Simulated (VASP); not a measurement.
# CSO in VASP: further runs

The runs below take CSO through single point, with PBE+D3(BJ).

Program: VASP 6.6.1. These are calculated values, not measurements. Logs are shortened: lines on timing, memory, paths and dates and some standing lists are left out, and cuts for length are marked.

## 1. The cell of the first run

The cell holds a disordered packing, 18 atoms: a = 7.358 Å, b = 7.358 Å, c = 7.358 Å, α = 90.00°, β = 90.00°, γ = 90.00°.

## 2. Single point, PBE+D3(BJ)

INCAR

```
  ALGO = Normal
  EDIFF = 1E-7
  ENCUT = 520
  GGA = PE
  ISIF = 2
  ISMEAR = -1
  IVDW = 12
  LASPH = True
  LCHARG = False
  LREAL = Auto
  LWAVE = False
  NBANDS = 63
  NELM = 100
  PREC = Accurate
  SIGMA = 0.02
```

KPOINTS

```
k-points
0
Gamma
  1 1 1
```

POSCAR

```
CSO
1.0
    7.3582260000      0.0000000000      0.0000000000
    0.0000000000      7.3582260000      0.0000000000
    0.0000000000      0.0000000000      7.3582260000
O C S
6 6 6
Direct
    0.4640724736      0.1757149510      0.0278868798
    1.0917133965      0.3930200113      0.8183137070
    0.3709458624      0.6544252599      0.5007885676
    1.0376578512      0.6693784391      0.1281093609
    0.7555303745      0.0406305177      0.4129498962
    0.4190090565      0.0153105401      0.6328698561
    0.4751687624      0.0179694418      0.0456157895
    1.0484038394      0.2512038672      0.8757989341
    0.4634806254      0.5678348361      0.5967273955
    0.9193895456      0.5711440878      0.1683567702
    0.8417018782     -0.0715980285      0.4854993279
    0.3350438127      0.1033573953      0.5310244540
    0.4889664880     -0.1925025498      0.0702958201
    0.9896985264      0.0624608524      0.9532251322
    0.5863088692      0.4512302229      0.7250615923
    0.7636025110      0.4369965416      0.2224764115
    0.9573667837     -0.2217847615      0.5810371889
    0.2218896434      0.2215733756      0.3951531163
```

Potentials or basis: VASP PAW PBE potentials, release 64 (O, C, S).

The run is started by

```bash
$ cat potpaw_PBE.64/O/POTCAR potpaw_PBE.64/C/POTCAR potpaw_PBE.64/S/POTCAR > POTCAR
$ mpirun -np 1 vasp_gam > vasp.out
```

OUTCAR:

```text
EDIFF = 1E-7
   ENCUT = 520
   GGA = PE
   ISIF = 2
   ISMEAR = -1
   IVDW = 12
   LASPH = True
   LREAL = Auto
   NELM = 100
   PREC = Accurate
 IVDW          = 12

 ion  position               nearest neighbor table
   1  0.464  0.176  0.028-   7 1.17
   2  0.092  0.393  0.818-   8 1.17
   3  0.371  0.654  0.501-   9 1.17
   4  0.038  0.669  0.128-  10 1.17
   5  0.756  0.041  0.413-  11 1.17
   6  0.419  0.015  0.633-  12 1.17
   7  0.475  0.018  0.046-   1 1.17  13 1.56
   8  0.048  0.251  0.876-   2 1.17  14 1.56
   9  0.463  0.568  0.597-   3 1.17  15 1.56
  10  0.919  0.571  0.168-   4 1.17  16 1.56
  11  0.842  0.928  0.485-   5 1.17  17 1.56
  12  0.335  0.103  0.531-   6 1.17  18 1.57
  13  0.489  0.807  0.070-   7 1.56
  14  0.990  0.062  0.953-   8 1.56
  15  0.586  0.451  0.725-   9 1.56
  16  0.764  0.437  0.222-  10 1.56
  17  0.957  0.778  0.581-  11 1.56
  18  0.222  0.222  0.395-  12 1.57

  LATTYP: Found a simple cubic cell.
 ALAT       =     7.3582260000

  Lattice vectors:

 A1 = (   7.3582260000,   0.0000000000,   0.0000000000)
 A2 = (   0.0000000000,   7.3582260000,   0.0000000000)
 A3 = (   0.0000000000,   0.0000000000,   7.3582260000)

Analysis of symmetry for initial positions (statically):
=====================================================================
 Subroutine PRICEL returns:
 Original cell was already a primitive cell.

 Routine SETGRP: Setting up the symmetry group for a
 simple cubic supercell.

 Subroutine GETGRP returns: Found  1 space group operations
 (whereof  1 operations were pure point group operations)
 out of a pool of 48 trial point group operations.

The static configuration has the point symmetry C_1 .

Analysis of symmetry for dynamics (positions and initial velocities):
=====================================================================
 Subroutine PRICEL returns:
 Original cell was already a primitive cell.

 Routine SETGRP: Setting up the symmetry group for a
 simple cubic supercell.

 Subroutine GETGRP returns: Found  1 space group operations
 (whereof  1 operations were pure point group operations)
 out of a pool of 48 trial point group operations.

The dynamic configuration has the point symmetry C_1 .

 Subroutine INISYM returns: Found  1 space group operations
 (whereof  1 operations are pure point group operations),
 and found     1 'primitive' translations

----------------------------------------------------------------------------------------

                                     Primitive cell

  volume of cell :     398.4000

  direct lattice vectors                    reciprocal lattice vectors
     7.358226000  0.000000000  0.000000000     0.135902322  0.000000000  0.000000000
     0.000000000  7.358226000  0.000000000     0.000000000  0.135902322  0.000000000
     0.000000000  0.000000000  7.358226000     0.000000000  0.000000000  0.135902322

  length of vectors
     7.358226000  7.358226000  7.358226000     0.135902322  0.135902322  0.135902322

  position of ions in fractional coordinates (direct lattice)
     0.464072474  0.175714951  0.027886880
     0.091713396  0.393020011  0.818313707
     0.370945862  0.654425260  0.500788568
     0.037657851  0.669378439  0.128109361
     0.755530374  0.040630518  0.412949896
     0.419009057  0.015310540  0.632869856
     0.475168762  0.017969442  0.045615789
     0.048403839  0.251203867  0.875798934
     0.463480625  0.567834836  0.596727395
     0.919389546  0.571144088  0.168356770
     0.841701878  0.928401972  0.485499328
     0.335043813  0.103357395  0.531024454
     0.488966488  0.807497450  0.070295820
     0.989698526  0.062460852  0.953225132
     0.586308869  0.451230223  0.725061592
     0.763602511  0.436996542  0.222476411
     0.957366784  0.778215239  0.581037189
     0.221889643  0.221573376  0.395153116

  ion indices of the primitive-cell ions
   primitive index   ion index
                 1           1
                 2           2
                 3           3
                 4           4
                 5           5
                 6           6
                 7           7
                 8           8
                 9           9
                10          10
                11          11
                12          12
                13          13
                14          14
                15          15
                16          16
                17          17
                18          18

----------------------------------------------------------------------------------------

 KPOINTS: k-points

Automatic generation of k-mesh.
 Grid dimensions read from file:
 generate k-points for:    1    1    1

 Generating k-lattice:

  Cartesian coordinates                     Fractional coordinates (reciprocal lattice)
     0.135902322  0.000000000  0.000000000     1.000000000  0.000000000  0.000000000
     0.000000000  0.135902322  0.000000000     0.000000000  1.000000000  0.000000000
     0.000000000  0.000000000  0.135902322     0.000000000  0.000000000  1.000000000

  Length of vectors
     0.135902322  0.135902322  0.135902322

  Shift w.r.t. Gamma in fractional coordinates (k-lattice)
     0.000000000  0.000000000  0.000000000

 Subroutine IBZKPT returns following result:
 ===========================================

 Found      1 irreducible k-points:

 Following reciprocal coordinates:
            Coordinates               Weight
  0.000000  0.000000  0.000000      1.000000
   k-points           NKPTS =      1   k-points in BZ     NKDIM =      1   number of bands    NBANDS=     63
   number of dos      NEDOS =    301   number of ions     NIONS =     18
   total plane-waves  NPLWV = 175616
   dimension x,y,z NGX =    56 NGY =   56 NGZ =   56
   dimension x,y,z NGXF=   112 NGYF=  112 NGZF=  112
   ions per type =               6   6   6
   NGX,Y,Z   is equivalent  to a cutoff of  12.65, 12.65, 12.65 a.u.
   NGXF,Y,Z  is equivalent  to a cutoff of  25.30, 25.30, 25.30 a.u.
 SYSTEM =  unknown system
   PREC   = accura    normal or accurate (medium, high low for compatibility)
   ISTART =      0    job   : 0-new  1-cont  2-samecut
   ICHARG =      2    charge: 1-file 2-atom 10-const
   ISPIN  =      1    spin polarized calculation?
   LNONCOLLINEAR =      F non collinear calculations
   LSORBIT =      F    spin-orbit coupling
   LASPH  =      T    aspherical Exc in radial PAW
   ENCUT  =  520.0 eV  38.22 Ry    6.18 a.u.  13.68 13.68 13.68*2*pi/ulx,y,z
   NELM   =    100;   NELMIN=  2; NELMDL= -5     # of ELM steps
   EDIFF  = 0.1E-06   stopping-criterion for ELM
   LREAL  =      T    real-space projection
   EDIFFG = 0.1E-05   stopping-criterion for IOM
   NSW    =      0    number of steps for IOM
   IBRION =     -1    ionic relax: 0-MD 1-quasi-New 2-CG
   NFREE  =      0    steps in history (QN), initial steepest desc. (CG)
   ISIF   =      2    stress and relaxation
   ISYM   =      2    0-nonsym 1-usesym 2-fastsym
   POTIM  = 0.5000    time-step for ionic-motion
   TEBEG  =    0.0;   TEEND  =   0.0 temperature during run
   PSTRESS=    0.0 pullay stress
   NELECT =      96.0000    total number of electrons
   NUPDOWN=      -1.0000    fix difference up-down
   EMIN   =  10.00;   EMAX   =-10.00  energy-range for DOS
   EFERMI =   0.00;   METHOD = LEGACY
   ISMEAR =    -1;   SIGMA  =   0.02  broadening in eV -4-tet -1-fermi 0-gaus
   EFERMI_NEDOS =   21; number of points for ismear=-14 and -15
   IALGO  =     38    algorithm
   IMIX   =      4    mixing-type and parameters
     AMIX     =   0.40;   BMIX     =  1.00
     AMIX_MAG =   1.60;   BMIX_MAG =  1.00
  volume/ion in A,a.u.               =      22.13       149.36
  Fermi-wavevector in a.u.,A,eV,Ry     =   1.018729  1.925119 14.120253  1.037809
  Thomas-Fermi vector in A             =   2.152203
   LORBIT       =      0    0 simple, 1 ext, 2 COOP (PROOUT), +10 PAW based schemes
   GGA     = PE    functional components
   LHFCALC =     F    Hartree Fock is set to
   AEXX    =    0.0000 exact exchange contribution
   IVDW    =    12    specifies the selected vdW correction
   LEPSILON=     F    determine dielectric tensor
   LRPA    =     F    only Hartree local field effects (RPA)
 non-spin polarized calculation
  energy-cutoff  :      520.00
  volume of cell :      398.40
 maximum number of plane-waves:      5414
 NGX is ok and might be reduce to    54
   NGX = 27   NGY = 27   NGZ = 27

 number of electron      96.0000002 magnetization

 Free energy of the ion-electron system (eV)
  ---------------------------------------------------
  ext. energy  EPLUGINS =         0.00000000
  ---------------------------------------------------
  free energy    TOTEN  =      -118.70425667 eV

  energy without entropy =     -118.70425667  energy(sigma->0) =     -118.70425667

 E-fermi :  -0.9923     XC(G=0):  -7.2581

 val. band max:       -1.5477145129   @ k =   0.0000   0.0000   0.0000
 cond. band min:       2.9797346182   @ k =   0.0000   0.0000   0.0000
 fundamental gap:      4.5274491311
 Fermi energy:        -0.9922642260

 k-point     1 :       0.0000    0.0000    0.0000
  band No.  band energies     occupation
      1     -23.3520      2.00000
      2     -23.3166      2.00000
      3     -23.2883      2.00000
      4     -23.2208      2.00000
      5     -23.1591      2.00000
      6     -23.1423      2.00000
      7     -15.3428      2.00000
      8     -15.2385      2.00000
      9     -15.2205      2.00000
     10     -15.1437      2.00000
     11     -15.0950      2.00000
     12     -15.0542      2.00000
     13      -8.4567      2.00000
     14      -8.2535      2.00000
     15      -8.2132      2.00000
     16      -8.1511      2.00000
     17      -8.0729      2.00000
     18      -7.9208      2.00000
     19      -6.8954      2.00000
     20      -6.8071      2.00000
     21      -6.7902      2.00000
     22      -6.6998      2.00000
     23      -6.6146      2.00000
     24      -6.5164      2.00000
     25      -6.4450      2.00000
     26      -6.4024      2.00000
     27      -6.3213      2.00000
     28      -6.2744      2.00000
     29      -6.2186      2.00000
     30      -6.1812      2.00000
     31      -6.0936      2.00000
     32      -6.0821      2.00000
     33      -5.9694      2.00000
     34      -5.9169      2.00000
     35      -5.8529      2.00000
     36      -5.8059      2.00000
     37      -2.6670      2.00000
     38      -2.5740      2.00000
     39      -2.4844      2.00000
     40      -2.3684      2.00000
     41      -2.2793      2.00000
     42      -2.2199      2.00000
     43      -2.0994      2.00000
     44      -2.0069      2.00000
     45      -1.9582      2.00000
     46      -1.8707      2.00000
     47      -1.6646      2.00000
     48      -1.5477      2.00000
     49       2.9797      0.00000
     50       3.0328      0.00000
     51       3.0725      0.00000
     52       3.1524      0.00000
     53       3.2000      0.00000
     54       3.2507      0.00000
     55       3.3138      0.00000
     56       3.4486      0.00000
     57       3.5445      0.00000
     58       3.5912      0.00000
     59       3.6300      0.00000
     60       3.8294      0.00000
 [bands above 60 left out]

------------------------ aborting loop because EDIFF is reached ----------------------------------------

 Edisp (eV)   -1.86835

 E8    (eV) :    -0.5789

  FORCE on cell =-STRESS in cart. coord.  units (eV):
  Direction    XX          YY          ZZ          XY          YZ          ZX
  --------------------------------------------------------------------------------------
  -------------------------------------------------------------------------------------
  Total       0.76218     2.27899     1.67587     0.02790     0.18738    -0.20636
  in kB       3.06513     9.16501     6.73957     0.11219     0.75356    -0.82988
  external pressure =        6.32 kB  Pullay stress =        0.00 kB

 VOLUME and BASIS-vectors are now :
 -----------------------------------------------------------------------------
  energy-cutoff  :      520.00
  volume of cell :      398.40
      direct lattice vectors                 reciprocal lattice vectors
     7.358226000  0.000000000  0.000000000     0.135902322  0.000000000  0.000000000
     0.000000000  7.358226000  0.000000000     0.000000000  0.135902322  0.000000000
     0.000000000  0.000000000  7.358226000     0.000000000  0.000000000  0.135902322

 POSITION                                       TOTAL-FORCE (eV/Angst)
 -----------------------------------------------------------------------------------
      3.41475      1.29295      0.20520        -0.031467      0.518051     -0.046493
      0.67485      2.89193      6.02134         0.174349      0.584885     -0.226764
      2.72950      4.81541      3.68492        -0.292514      0.286237     -0.323143
      0.27709      4.92544      0.94266         0.411994      0.353286     -0.118949
      5.55936      0.29897      3.03858        -0.322275      0.449433     -0.278350
      3.08316      0.11266      4.65680         0.334741     -0.364780      0.377812
      3.49640      0.13222      0.33565         0.079115     -0.887888      0.094193
      0.35617      1.84841      6.44433        -0.275319     -0.853601      0.338719
      3.41040      4.17826      4.39086         0.510957     -0.506597      0.526136
      6.76508      4.20261      1.23881        -0.653804     -0.563505      0.229097
      6.19343      6.83139      3.57241         0.510211     -0.692033      0.426010
      2.46533      0.76053      3.90740        -0.517714      0.546827     -0.584603
      3.59793      5.94175      0.51725        -0.031388      0.384826     -0.048176
      7.28243      0.45960      7.01405         0.116981      0.316332     -0.085844
      4.31419      3.32025      5.33517        -0.234693      0.200567     -0.220880
      5.61876      3.21552      1.63703         0.256701      0.211442     -0.096194
      7.04452      5.72628      4.27540        -0.199215      0.218183     -0.164974
      1.63271      1.63039      2.90763         0.163339     -0.201666      0.202406
 -----------------------------------------------------------------------------------
    total drift:                               -0.007159      0.011558     -0.002969

  FREE ENERGIE OF THE ION-ELECTRON SYSTEM (eV)
  ---------------------------------------------------
  free  energy   TOTEN  =      -120.5726091445 eV

  energy  without entropy=     -120.5726091445  energy(sigma->0) =     -120.57260914
```

Wall time 50 s (1 thread of Intel Xeon Platinum 8259CL at 2.50GHz (Skylake/Cascade Lake), shared host); peak memory 0.43 GiB.

What came out:

| Quantity | Value |
| --- | --- |
| Free energy | -120.5726 eV |
| Pressure | 0.6 GPa |
| Largest force | 0.960 eV/Å |
| Dispersion energy per atom | -0.104 eV |

Forces on the atoms (eV/Å):
```
O   -0.031  0.518 -0.046
O    0.174  0.585 -0.227
O   -0.293  0.286 -0.323
O    0.412  0.353 -0.119
O   -0.322  0.449 -0.278
O    0.335 -0.365  0.378
C    0.079 -0.888  0.094
C   -0.275 -0.854  0.339
C    0.511 -0.507  0.526
C   -0.654 -0.564  0.229
C    0.510 -0.692  0.426
C   -0.518  0.547 -0.585
S   -0.031  0.385 -0.048
S    0.117  0.316 -0.086
S   -0.235  0.201 -0.221
S    0.257  0.211 -0.096
S   -0.199  0.218 -0.165
S    0.163 -0.202  0.202
```

Stress tensor (GPa, compression positive):
```
 0.31  0.01 -0.08
 0.01  0.92  0.08
-0.08  0.08  0.67
```

Caveat: the k points lie up to 0.85 Å⁻¹ apart, too coarse for converged energies, forces and pressures.

(Part 1 of 2 ends here.)
